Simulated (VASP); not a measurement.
## SiC: single point with revPBE+D4

The system is SiC.

```
Si C
1.0
     3.04072    0.00000    0.00000
    -1.52036    2.63334    0.00000
     0.00000    0.00000    4.99063
Si C
2 2
Direct
  0.33333 0.66667 0.00464
  0.66667 0.33333 0.50464
  0.33333 0.66667 0.38036
  0.66667 0.33333 0.88036
```

| Property | Result |
| --- | --- |
| Program | VASP 6.6.1 |
| Task | single point |
| Functional | revPBE |
| Dispersion | D4 |
| Potentials or basis | VASP PAW PBE potentials, release 64 (Si, C) |
| Cutoff | 600 eV |
| k mesh | 8 × 8 × 6 |
| Occupations | gaussian, width 0.05 eV |
| Spin | no spin polarisation |

- Pressure: 4.1 GPa
- Largest force: 0.006 eV/Å
- Band gap on the k mesh: 2.50 eV (least direct gap 4.06 eV)
- Dispersion energy per atom: -0.666 eV

Forces on the atoms (eV/Å):
```
Si   0.000  0.000  0.006
Si   0.000  0.000  0.006
C    0.000  0.000 -0.006
C    0.000  0.000 -0.006
```

Levels at points of the mesh, in eV from the valence-band top:
| k point | band 5 | band 6 | band 7 | band 8 | band 9 | band 10 | band 11 | band 12 |
| --- | --- | --- | --- | --- | --- | --- | --- | --- |
| (0.00, 0.00, 0.00) | -1.33 | -0.12 | 0.00 | 0.00 | 5.12 | 6.59 | 6.91 | 6.91 |
| (0.50, 0.00, 0.00) | -5.55 | -3.38 | -3.38 | -1.20 | 2.86 | 4.27 | 7.18 | 7.27 |
| (0.00, 0.00, 0.50) | -0.72 | -0.72 | -0.72 | -0.72 | 6.22 | 6.22 | 7.56 | 7.56 |
| (0.50, 0.00, 0.50) | -2.49 | -2.49 | -2.36 | -2.36 | 3.37 | 3.37 | 5.44 | 5.44 |

Run time: 20 s on 1 thread of Intel(R) Xeon(R) Platinum 8259CL CPU @ 2.50GHz (Skylake/Cascade Lake), with other jobs on the host, peak memory 0.16 GiB.

Caveat: the cell stands under pressure; the PAW data sets were made with another functional, which shifts forces and pressure a little. revPBE gaps usually lie below the measured ones, often by a third to a half.
